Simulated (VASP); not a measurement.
A run of VASP 6.6.1 is set up as follows.

File INCAR:

```
ALGO     = Normal         # electronic algorithm
EDIFF    = 1E-6           # SCF threshold, eV
ENCUT    = 400            # plane-wave cutoff, eV
GGA      = PE             # functional
GGA_COMPAT= F            
ISIF     = 2              # what is computed and relaxed
ISMEAR   = -1             # smearing method
LASPH    = T              # aspherical terms in the spheres
LCHARG   = F              # write CHGCAR
LREAL    = Auto         
LUSENCCL = F            
LWAVE    = F              # write WAVECAR
NBANDS   = 872            # bands
NELM     = 120            # most SCF steps
PREC     = Accurate       # precision mode
SIGMA    = 0.01           # smearing width, eV
```

The input KPOINTS:

```
k-points
0
Gamma
  1 1 1
```

The input POSCAR:

```
Mo60S119
1.0
   15.6116446600      0.0000001400      0.0000000000
   -0.0000001500     16.2240970400      0.0000000000
    0.0000000000      0.0000000000     12.0827026900
Mo S
60 119
Direct
   -0.0008130448      0.2215049621      0.2505275581
    0.0990168584      0.0546668936      0.2506527784
   -0.0001198454      0.1110581991      0.7506027610
    0.0997929479      0.2776856533      0.7505473099
   -0.0006121659      0.5553064665      0.2505998101
    0.0972864866      0.3899012050      0.2501337720
[... 171 lines left out ...]
    0.8003091531      0.7774501630      0.1202117636
    0.8999457423      0.9438899950      0.1202511588
```

Potentials or basis: VASP PAW PBE potentials, release 64 (Mo_sv, S).

Launch:

```console
$ cat potpaw_PBE.64/Mo_sv/POTCAR potpaw_PBE.64/S/POTCAR > POTCAR
$ mpirun -np 1 vasp_gam > vasp.out
```

**Question.** What does it give for the largest force?

**Answer.** 1.470 eV/Å.

**Question.** What does it give for the pressure?

**Answer.** 6.4 GPa.

Stress tensor (GPa, compression positive):
```
6.92 0.01 0.00
0.01 7.25 0.04
0.00 0.04 4.89
```

Caveat: the k points lie up to 0.52 Å⁻¹ apart.

Run time: the PBE single point behind this (179 atoms in its input) took 8.2 min of wall time on one NVIDIA H100 GPU, with one MPI rank of AMD EPYC 7R13 (Zen 3). The host and GPU were shared with other jobs.
